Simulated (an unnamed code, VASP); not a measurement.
**Si: VASP beside the unnamed code**

Contents of INCAR:

```
SYSTEM = Si
ALGO = Normal
EDIFF = 1E-6
ENCUT = 520
ISIF = 2
ISMEAR = 0
LASPH = .True.
LCHARG = .False.
LREAL = .False.
LWAVE = .False.
NBANDS = 16
NELM = 100
PREC = Accurate
SIGMA = 0.05
```

KPOINTS

```
k-points
0
Gamma
  10 10 6
  0 0 0
```

File POSCAR:

```
Si
1.0
    0.0000000000     -2.7007989451     -2.7007989451
    0.0000000000      2.7007989451     -2.7007989451
    5.6538525117      0.0000000000      0.0000000000
Si
4
Direct
    0.5000000000      0.5000000000     -0.0183279100
    0.0000000000      0.0000000000      0.5183279100
    0.0000000000      0.5000000000      0.2500000000
    0.5000000000      0.0000000000      0.7500000000
```

Input for the unnamed code:

```yaml
crystal:
  lattice:
    - [0.0, -2.7007989451, -2.7007989451]
    - [0.0, 2.7007989451, -2.7007989451]
    - [5.6538525117, 0.0, 0.0]
  atoms:
    - { symbol: Si, position: [0.5, 0.5, -0.01832791] }
    - { symbol: Si, position: [0.0, 0.0, 0.51832791] }
    - { symbol: Si, position: [0.0, 0.5, 0.25] }
    - { symbol: Si, position: [0.5, 0.0, 0.75] }
basis:
  ecutwfc: 420
kpoints:
  mp_grid: { grid: [10, 10, 6] }
hamiltonian:
  xc: lda
  pseudopotentials: { kind: paw, paw: { folder: soft_1 } }
scf:
  occupations: { method: gaussian, width: 0.05 }
output:
  forces: true
  stress: true
  eigenvalues: true
```

Change from the starting cell: mode 6 frozen in at -0.099 Å, normal strain along x +0.0467.

Alike in both runs: task single point; functional LDA; k mesh 10 × 10 × 6; occupations gaussian, width 0.05 eV; no spin polarisation.

```csv
,VASP,unnamed code
version,VASP 6.6.1,unnamed code
potentials or method,"VASP PAW LDA potentials, release 64 (Si), cutoff 520 eV","scalar-relativistic, plane waves, PAW"
valence electrons in the cell,16,16
```

```csv
,VASP,unnamed code,unnamed code less VASP
gap on the k mesh at the Fermi level (eV),none,none,-
pressure (GPa),-3.5,-3.6,-0.04
"traceless stress, the component that is largest in VASP (GPa)",-3.59,-3.59,0.000
rms of the force components (eV/Å),0.664,0.664,-0.0003
```

LDA's correlation is that of Perdew and Zunger in VASP and of Perdew and Wang (1992) in the unnamed code. Atom by atom the forces differ by 0.000 eV/Å (rms over components). A gap of «none» marks a metal or a gap that the smearing closes.

How long it took:

- unnamed code: 19 s of wall time on 1 thread of an Arm Neoverse N1, started by `dft run input.yaml --threads 1 --pin off --max-ram 2048MiB --backend cpu --events-out ev --progress --plain --runs-dir out`.

Each run was timed once on a host shared with other jobs, which can slow it. A run may also have computed things that aren't shown. The unnamed code was a development build.
